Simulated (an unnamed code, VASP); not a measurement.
## One calculation of Sb2Pt, two programs

```
Sb Pt
1.0
     3.99453    0.00000    0.00000
    -1.99726    3.45936    0.00000
     0.00000    0.00000    5.31479
Sb Pt
2 1
Direct
  0.66667 0.33333 0.73150
  0.33333 0.66667 0.26850
  0.00000 0.00000 0.00000
```

Change from the starting cell: species swapped into the Te2Pt type (P-3m1, No. 164).

Alike in both runs: functional PBE; k mesh 6 × 6 × 4; occupations gaussian, width 0.2 eV; no spin polarisation.

The unnamed code relaxed the structure, and its values are those at the end. VASP's run is a single point on that final structure, the one shown.

```csv
,VASP,unnamed code
version,VASP 6.6.1,unnamed code
potentials or method,"VASP PAW PBE potentials, release 64 (Sb, Pt)","scalar-relativistic, plane waves, PAW"
plane-wave cutoff (eV),520,420
valence electrons in the cell,20,48
```

|  | VASP | unnamed code | unnamed code less VASP |
| --- | --- | --- | --- |
| gap on the k mesh at the Fermi level (eV) | none | none | - |
| pressure (GPa) | -0.3 | 0.0 | +0.29 |
| rms of the force components (eV/Å) | 0.013 | 0.002 | -0.0105 |

A gap of «none» marks a metal or a gap that the smearing closes. VASP's potentials hold 20 valence electrons a cell and the unnamed code's 48, so a difference there can come from the potentials and not from the codes.

Neither program's run includes spin-orbit coupling.

How long it took:

|  | unnamed code | VASP |
| --- | --- | --- |
| wall time | 16 s | not given |
| run on | 1 thread | 1 core |
| processor | Arm Neoverse V2 | Intel Xeon 6975P-C (Granite Rapids) |
| launch command | `dft run input.yaml --threads 1 --pin off --max-ram 2560MiB --backend cpu --events-out ev --progress --plain --runs-dir out` | `mpirun -np 1 vasp_std > vasp.out` |

Each run was timed once on a shared host, so it is rough. The unnamed code's time covers its whole relaxation, of 6 steps. The unnamed code was a development build. These times show the scale of the cost.
